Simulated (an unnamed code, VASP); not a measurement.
**SnO2: VASP beside the unnamed code**

```
Sn O
1.0
     4.72229    0.00000    0.00000
     0.00000    4.72287    0.00000
     0.00000    0.00000    3.19040
Sn O
2 4
Direct
  0.50000 0.50000 0.50000
  0.00000 0.00000 0.00000
  0.30598 0.28024 0.00000
  0.80598 0.21976 0.50000
  0.19402 0.78024 0.50000
  0.69402 0.71976 0.00000
```

Alike in both runs: task single point; functional LDA; k mesh 6 × 6 × 8; occupations gaussian, width 0.05 eV; no spin polarisation.

|  | VASP | unnamed code |
| --- | --- | --- |
| version | VASP 6.6.1 | unnamed code |
| potentials or method | VASP PAW LDA potentials, release 64 (Sn_d, O_h) | scalar-relativistic, plane waves, PAW |
| plane-wave cutoff (eV) | 1340 | 520 |
| valence electrons in the cell | 52 | 52 |

VASP gave:

| Property | Result |
| --- | --- |
| gap on the k mesh at the Fermi level (eV) | 1.04 |
| least direct gap on the mesh (eV) | 1.04 |
| pressure (GPa) | 0.2 |
| traceless stress, the component that is largest in VASP (GPa) | 3.47 |
| rms of the force components (eV/Å) | 0.904 |

**Question.** Which values does the unnamed code return?

**Answer.** gap on the k mesh at the Fermi level (eV): 1.00; least direct gap on the mesh (eV): 1.00; pressure (GPa): -0.6; traceless stress, the component that is largest in VASP (GPa): 3.46; rms of the force components (eV/Å): 0.900.

LDA's correlation is that of Perdew and Zunger in VASP and of Perdew and Wang (1992) in the unnamed code. Atom by atom the forces differ by 0.005 eV/Å (rms over components).

How long it took:

|  | VASP | unnamed code |
| --- | --- | --- |
| wall time | not given | 5.8 s |
| run on | 1 core | 2 threads |
| processor | Intel Xeon Platinum 8488C (Sapphire Rapids) | Intel Xeon Platinum 8375C (Ice Lake) |
| launch command | `mpirun -np 1 vasp_std > vasp.out` | `dft run input.yaml --threads 2 --pin off --max-ram 4096MiB --backend cpu --events-out ev --progress --plain --runs-dir out` |

Each time is that of a single run on a shared host, so it is rough. A time includes anything else that the run computed. The unnamed code was a development build. These times show the scale of the cost.
